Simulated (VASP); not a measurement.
Input of a VASP 6.6.1 run:

Contents of INCAR:

```
SYSTEM = Si16C15
PREC = Accurate ; ENCUT = 520
EDIFF = 1E-6 ; ISMEAR = -1
SIGMA = 0.01 ; LREAL = Auto
LASPH = .True. ; NELM = 120
ALGO = Normal ; ISIF = 2
LWAVE = .False. ; LCHARG = .False.
GGA = PE ; NELECT = 122.0
NBANDS = 83 ; GGA_COMPAT = .False.
```

Contents of KPOINTS:

```
Automatic mesh
0
Gamma
  1 1 1
  0 0 0
```

The input POSCAR:

```
Si16C15
1.0
   -4.3797050000      4.3797050000     -4.3797050000
    4.3797050000      4.3797050000      4.3797050000
    4.3797050000     -4.3797050000     -4.3797050000
Si C
16 15
Direct
    0.0010674737      0.0006043692      0.7322880162
    0.0010792663      0.2512569464      0.4995623201
    0.0010833592      0.4993265250      0.2515105246
    0.0010707254      0.7320747330      0.0008617162
    0.2517021627      0.0006242301      0.4995533322
    0.2696699398      0.2692320820      0.2694783191
    0.2516972849      0.4993092017      0.0008695730
    0.2491355733      0.7500021212      0.7502491836
    0.4997480525      0.0006332156      0.2515053697
    0.4997423439      0.2512646491      0.0008706870
    0.5024019875      0.5019592655      0.7528267968
    0.5024026573      0.7525843407      0.5021952889
    0.7324787046      0.0006581131      0.0008900166
    0.7504465267      0.2486848571      0.7502468410
    0.7530236922      0.5019422066      0.5021895375
    0.7504446292      0.7500054189      0.2489195534
    0.4998581366      0.2486775640      0.2489211980
    0.0010718475      0.2513600705      0.7528380307
    0.0010904442      0.5006355719      0.5008837482
    0.0010737613      0.7525954125      0.2516146614
    0.2518229455      0.0006180719      0.7528246034
    0.2491230509      0.2486768106      0.4996705617
    0.2491154663      0.4994205911      0.2489157732
    0.2518227710      0.7525844631      0.0008719685
    0.5010787388      0.0006316723      0.5008789763
    0.5010716010      0.5006382389      0.0008735776
    0.5023092357      0.7499009941      0.7501407242
    0.7530255991      0.0006409588      0.2516238460
    0.7530332838      0.2513985670      0.0008812577
    0.7503231627      0.5018325930      0.7501146028
    0.7503249794      0.7498627706      0.5020651050
```

Potentials or basis: VASP PAW PBE potentials, release 64 (Si, C).

Command:

```console
$ cat potpaw_PBE.64/Si/POTCAR potpaw_PBE.64/C/POTCAR > POTCAR
$ mpirun -np 1 vasp_gam > vasp.out
```

Problem. Predict the largest force.

Solution. 0.028 eV/Å.

Forces on the atoms (eV/Å):
```
Si  -0.004  0.005  0.001
Si  -0.005 -0.003 -0.001
Si  -0.006  0.002  0.005
Si  -0.004 -0.002 -0.005
Si   0.003 -0.003  0.006
Si   0.004  0.004 -0.003
Si   0.003 -0.006  0.004
Si   0.008  0.001 -0.002
Si  -0.003  0.002  0.005
Si  -0.002 -0.005 -0.002
Si  -0.004  0.006  0.005
Si  -0.004 -0.004 -0.006
Si   0.003 -0.002  0.000
Si   0.002  0.002 -0.007
Si   0.007 -0.004  0.005
Si   0.002  0.007 -0.002
C   -0.027  0.005 -0.006
C    0.006  0.006  0.009
C    0.004  0.006 -0.008
C    0.008 -0.006 -0.007
C   -0.005  0.007 -0.005
C    0.001 -0.023 -0.007
C    0.002  0.004  0.018
C   -0.006  0.007 -0.007
C    0.004  0.006 -0.008
C    0.003  0.006 -0.009
C   -0.007 -0.006  0.007
C    0.008 -0.009 -0.005
C    0.007  0.004  0.010
C    0.002  0.002  0.013
C   -0.002 -0.011  0.002
```

Caveat: the k points lie up to 1.01 Å⁻¹ apart, too coarse for converged energies, forces and pressures; the cell carries a net charge on a neutralising background, which shifts energy and pressure.

Run time: the PBE single point behind this (31 atoms in its input) needed 74 s of wall time on one MPI rank of Intel Xeon 8481C. The host was shared, so the time is rough.
